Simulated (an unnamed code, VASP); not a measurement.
MgS: VASP beside the unnamed code

```xyz
2
Lattice="2.9533 0.0000 0.0000 -1.4766 2.5576 0.0000 0.0000 0.0000 6.0854" Properties=species:S:1:pos:R:3 pbc="T T T"
Mg    0.0000    0.0000    0.0000
S     0.0000    0.0000    3.0427
```

Alike in both runs: task relaxation of cell and atoms; functional PBE; k mesh 6 × 6 × 4; occupations gaussian, width 0.1 eV; no spin polarisation.

|  | VASP | unnamed code |
| --- | --- | --- |
| version | VASP 6.6.1 | unnamed code |
| potentials or method | VASP PAW PBE potentials, release 64 (Mg, S), cutoff 600 eV | scalar-relativistic, plane waves, PAW |
| valence electrons in the cell | 8 | 16 |

The unnamed code gave:

- gap on the k mesh at the Fermi level, each at its own relaxed structure (eV): 2.05
- relaxed volume (Å³/atom): 60.61
- relaxed cell length with the largest relative difference (Å): 5.609

**Question.** Estimate VASP's values.

**Answer.** gap on the k mesh at the Fermi level, each at its own relaxed structure (eV): 1.44; relaxed volume (Å³/atom): 46.35; relaxed cell length with the largest relative difference (Å): 4.911.

One of these differences is far larger than is usual between the two programs; its cause wasn't traced. VASP's potentials hold 8 valence electrons a cell and the unnamed code's 16, so a difference there can come from the potentials and not from the codes.

Noted on VASP's run: the volume moved by over 15 %.

How long it took:

|  | VASP | unnamed code |
| --- | --- | --- |
| wall time | not given | 21 s |
| run on | 1 core | 1 thread |
| processor | Intel Xeon 6975P-C | Intel Xeon 6975P-C (Granite Rapids) |
| launch command | `mpirun -np 1 vasp_std > vasp.out` | `dft run input.yaml --threads 1 --pin off --max-ram 2560MiB --backend cpu --events-out ev --progress --plain --runs-dir out` |

Each run was timed once on a shared host, so it is rough. The unnamed code's time covers its whole relaxation, of 28 steps. The unnamed code was a development build.
